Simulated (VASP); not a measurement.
# CaAlSiH (P3m1) in VASP: single point with LDA

Aim: the single point of CaAlSiH with LDA.

Program: VASP 6.6.1. These are calculated values, not measurements. Logs are shortened: lines on timing, memory, paths and dates and some standing lists are left out, and cuts for length are marked.

**1. The cell of the first run**

The structure is trigonal, space group P3m1 (No. 156). The conventional cell has a = 4.143 Å, b = 4.143 Å, c = 4.698 Å, α = 90.00°, β = 90.00°, γ = 120.00°. Within 3.3 Å of Ca (site symmetry 3m) lie 3 H at 2.42 Å and 3 Si at 3.14 Å and 3 Al at 3.21 Å. Al (site symmetry 3m) has 1 H at 1.75 Å within 2.3 Å. Within 3.6 Å of Si (site symmetry 3m) lie 3 Al at 2.45 Å and 6 Ca at 3.14 to 3.58 Å and 6 H at 3.29 to 3.41 Å. Within 2.3 Å of H (site symmetry 3m) lie 1 Al at 1.75 Å.

**2. Single point, LDA**

Input file INCAR:

```
ALGO = Normal ; EDIFF = 1E-6
ENCUT = 500 ; GGA_COMPAT = F
ISIF = 2 ; ISMEAR = 0
LASPH = T ; LCHARG = T
LELF = T ; LREAL = F
LVHAR = T ; LWAVE = F
NBANDS = 17 ; NELM = 120
PREC = Accurate ; SIGMA = 0.01
```

Input file KPOINTS:

```
k-points
0
Gamma
  5 5 4
```

Input file POSCAR:

```
CaAlSiH
1.0
    4.1432800000      0.0000000000      0.0000000000
   -2.0716400000      3.5881860000      0.0000000000
    0.0000000000      0.0000000000      4.6982260000
Ca Al Si H
1 1 1 1
Direct
    0.0000000000      0.0000000000      0.9999210000
    0.6666666667      0.3333333333      0.4571120000
    0.3333333333      0.6666666667      0.5658920000
    0.6666666667      0.3333333333      0.0837750000
```

Potentials or basis: VASP PAW LDA potentials, release 64 (Ca_sv, Al, Si, H).

Command:

```console
cat potpaw_LDA.64/Ca_sv/POTCAR potpaw_LDA.64/Al/POTCAR potpaw_LDA.64/Si/POTCAR potpaw_LDA.64/H/POTCAR > POTCAR
mpirun -np 1 vasp_std > vasp.out
```

OUTCAR:

```text
EDIFF = 1E-6
   ENCUT = 500
   ISIF = 2
   ISMEAR = 0
   LASPH = T
   LREAL = F
   NELM = 120
   PREC = Accurate

 ion  position               nearest neighbor table
   1  0.000  0.000  1.000-   3 3.14   3 3.14   3 3.14   2 3.21   2 3.21   2 3.21
   2  0.667  0.333  0.457-   4 1.75   3 2.45   3 2.45   3 2.45   1 3.21   1 3.21   1 3.21
   3  0.333  0.667  0.566-   2 2.45   2 2.45   2 2.45   1 3.14   1 3.14   1 3.14
   4  0.667  0.333  0.084-   2 1.75

  LATTYP: Found a hexagonal cell.
 ALAT       =     4.1432800000
 C/A-ratio  =     1.1339388118

  Lattice vectors:

 A1 = (   4.1432800000,   0.0000000000,   0.0000000000)
 A2 = (  -2.0716400000,   3.5881860000,   0.0000000000)
 A3 = (   0.0000000000,   0.0000000000,   4.6982260000)

Analysis of symmetry for initial positions (statically):
=====================================================================
 Subroutine PRICEL returns:
 Original cell was already a primitive cell.

 Routine SETGRP: Setting up the symmetry group for a
 hexagonal supercell.

 Subroutine GETGRP returns: Found  6 space group operations
 (whereof  6 operations were pure point group operations)
 out of a pool of 24 trial point group operations.

The static configuration has the point symmetry C_3v.

Analysis of symmetry for dynamics (positions and initial velocities):
=====================================================================
 Subroutine PRICEL returns:
 Original cell was already a primitive cell.

 Routine SETGRP: Setting up the symmetry group for a
 hexagonal supercell.

 Subroutine GETGRP returns: Found  6 space group operations
 (whereof  6 operations were pure point group operations)
 out of a pool of 24 trial point group operations.

The dynamic configuration has the point symmetry C_3v.

 Subroutine INISYM returns: Found  6 space group operations
 (whereof  6 operations are pure point group operations),
 and found     1 'primitive' translations

[... 77 lines left out ...]
   ions per type =               1   1   1   1
   NGX,Y,Z   is equivalent  to a cutoff of  12.04, 12.04, 12.74 a.u.
   NGXF,Y,Z  is equivalent  to a cutoff of  24.07, 24.07, 25.48 a.u.
 SYSTEM =  unknown system
   PREC   = accura    normal or accurate (medium, high low for compatibility)
   ISTART =      0    job   : 0-new  1-cont  2-samecut
   ICHARG =      2    charge: 1-file 2-atom 10-const
   ISPIN  =      1    spin polarized calculation?
   LNONCOLLINEAR =      F non collinear calculations
   LSORBIT =      F    spin-orbit coupling
   LASPH  =      T    aspherical Exc in radial PAW
   ENCUT  =  500.0 eV  36.75 Ry    6.06 a.u.   7.55  7.55  8.57*2*pi/ulx,y,z
   NELM   =    120;   NELMIN=  2; NELMDL= -5     # of ELM steps
   EDIFF  = 0.1E-05   stopping-criterion for ELM
   LREAL  =      F    real-space projection
[... 7 lines left out ...]
   TEBEG  =    0.0;   TEEND  =   0.0 temperature during run
   PSTRESS=    0.0 pullay stress
   NELECT =      18.0000    total number of electrons
   NUPDOWN=      -1.0000    fix difference up-down
   EMIN   =  10.00;   EMAX   =-10.00  energy-range for DOS
   EFERMI =   0.00;   METHOD = LEGACY
   ISMEAR =     0;   SIGMA  =   0.01  broadening in eV -4-tet -1-fermi 0-gaus
   EFERMI_NEDOS =   21; number of points for ismear=-14 and -15
   IALGO  =     38    algorithm
   IMIX   =      4    mixing-type and parameters
     AMIX     =   0.40;   BMIX     =  1.00
     AMIX_MAG =   1.60;   BMIX_MAG =  1.00
  volume/ion in A,a.u.               =      17.46       117.84
  Fermi-wavevector in a.u.,A,eV,Ry     =   1.041793  1.968703 14.766837  1.085332
  Thomas-Fermi vector in A             =   2.176429
   LORBIT       =      0    0 simple, 1 ext, 2 COOP (PROOUT), +10 PAW based schemes
   GGA     = CA    functional components
   LHFCALC =     F    Hartree Fock is set to
   AEXX    =    0.0000 exact exchange contribution
   IVDW    =     0    specifies the selected vdW correction
   LEPSILON=     F    determine dielectric tensor
   LRPA    =     F    only Hartree local field effects (RPA)
 non-spin polarized calculation
 Gauss-broadening in eV      SIGMA  =   0.01
  energy-cutoff  :      500.00
  volume of cell :       69.85
 maximum number of plane-waves:      1811
 NGX is ok and might be reduce to    30
   NGX = 15   NGY = 15   NGZ = 17

 number of electron      17.9999999 magnetization

 Free energy of the ion-electron system (eV)
  ---------------------------------------------------
  ext. energy  EPLUGINS =         0.00000000
  ---------------------------------------------------
  free energy    TOTEN  =       -17.58938416 eV

  energy without entropy =      -17.58938416  energy(sigma->0) =      -17.58938416

 E-fermi :   4.9857     XC(G=0):  -9.6336

 val. band max:        4.8264098872   @ k =   0.0000   0.0000   0.5000
 cond. band min:       5.1595993275   @ k =   0.0000   0.4000   0.2500
 fundamental gap:      0.3331894402
 Fermi energy:         4.9856839070

 k-point     1 :       0.0000    0.0000    0.0000
  band No.  band energies     occupation
      1     -35.9441      2.00000
      2     -17.3167      2.00000
      3     -17.2147      2.00000
      4     -17.2147      2.00000
      5      -5.1579      2.00000
      6       0.2563      2.00000
[... 317 lines left out ...]
      4     -17.2487      2.00000
      5      -2.7240      2.00000
      6      -1.3057      2.00000
[... 9 lines left out ...]
     16       9.4373      0.00000
     17      10.8275      0.00000

------------------------ aborting loop because EDIFF is reached ----------------------------------------

  FORCE on cell =-STRESS in cart. coord.  units (eV):
  Direction    XX          YY          ZZ          XY          YZ          ZX
  --------------------------------------------------------------------------------------
  -------------------------------------------------------------------------------------
  Total       -1.5789871     -1.5789873     -1.5221665     -0.0000000      0.0000000      0.0000000
  in kB      -36.2189638    -36.2189692    -34.9156068     -0.0000000      0.0000000      0.0000000
  external PRESSURE =     -35.7845132 kB  Pullay stress =       0.0000000 kB

 VOLUME and BASIS-vectors are now :
 -----------------------------------------------------------------------------
  energy-cutoff  :      500.00
  volume of cell :       69.85
      direct lattice vectors                 reciprocal lattice vectors
     4.143280000  0.000000000  0.000000000     0.241354676  0.139346177  0.000000000
    -2.071640000  3.588186000  0.000000000     0.000000000  0.278692353  0.000000000
     0.000000000  0.000000000  4.698226000     0.000000000  0.000000000  0.212846296

 POSITION                                       TOTAL-FORCE (eV/Angst)
 -----------------------------------------------------------------------------------
      0.00000      0.00000      4.69785         0.000000      0.000000     -0.009136
      2.07164      1.19606      2.14762        -0.000000      0.000000      0.053214
     -0.00000      2.39212      2.65869        -0.000000      0.000000     -0.001877
      2.07164      1.19606      0.39359         0.000000     -0.000000     -0.042200
 -----------------------------------------------------------------------------------
    total drift:                               -0.000000      0.000001      0.000071

  FREE ENERGIE OF THE ION-ELECTRON SYSTEM (eV)
  ---------------------------------------------------
  free  energy   TOTEN  =       -17.5893841583 eV

  energy  without entropy=      -17.5893841583  energy(sigma->0) =      -17.58938416
```

OSZICAR:

```text
N       E                     dE             d eps       ncg     rms          rms(c)
DAV:   1     0.874931267908E+02    0.87493E+02   -0.77055E+03   578   0.913E+02
DAV:   2    -0.146055649345E+02   -0.10210E+03   -0.99671E+02   682   0.219E+02
DAV:   3    -0.180364035506E+02   -0.34308E+01   -0.34079E+01   974   0.361E+01
DAV:   4    -0.181232265801E+02   -0.86823E-01   -0.86760E-01   722   0.503E+00
DAV:   5    -0.181249430769E+02   -0.17165E-02   -0.17163E-02   889   0.672E-01    0.602E+00
DAV:   6    -0.177080936633E+02    0.41685E+00   -0.37240E-01   766   0.292E+00    0.335E+00
DAV:   7    -0.175901769120E+02    0.11792E+00   -0.36188E-01   749   0.307E+00    0.698E-01
DAV:   8    -0.175894204801E+02    0.75643E-03   -0.46675E-02   717   0.112E+00    0.199E-01
DAV:   9    -0.175893773832E+02    0.43097E-04   -0.15437E-03   753   0.233E-01    0.820E-02
DAV:  10    -0.175893876370E+02   -0.10254E-04   -0.34973E-04   738   0.851E-02    0.261E-02
DAV:  11    -0.175893852126E+02    0.24244E-05   -0.30513E-05   730   0.329E-02    0.104E-02
DAV:  12    -0.175893843404E+02    0.87219E-06   -0.10930E-05   734   0.144E-02    0.398E-03
DAV:  13    -0.175893841583E+02    0.18206E-06   -0.90000E-07   465   0.618E-03
   1 F= -.17589384E+02 E0= -.17589384E+02  d E =-.379031-114
```

It took 12 s on 1 thread of Intel Xeon (Emerald Rapids), shared host; peak memory 0.17 GiB.

What came out:

```
Free energy            : -17.5894 eV
Pressure               : -3.6 GPa
Largest force          : 0.053 eV/Å
Band gap on the k mesh : 0.33 eV (least direct gap 1.29 eV)
```

Forces in eV/Å, atoms in the order of the input:
```
Ca   0.000  0.000 -0.009
Al   0.000  0.000  0.053
Si   0.000  0.000 -0.002
H    0.000  0.000 -0.042
```

Caveat: the cell stands under tension. A k mesh can miss the band edges.
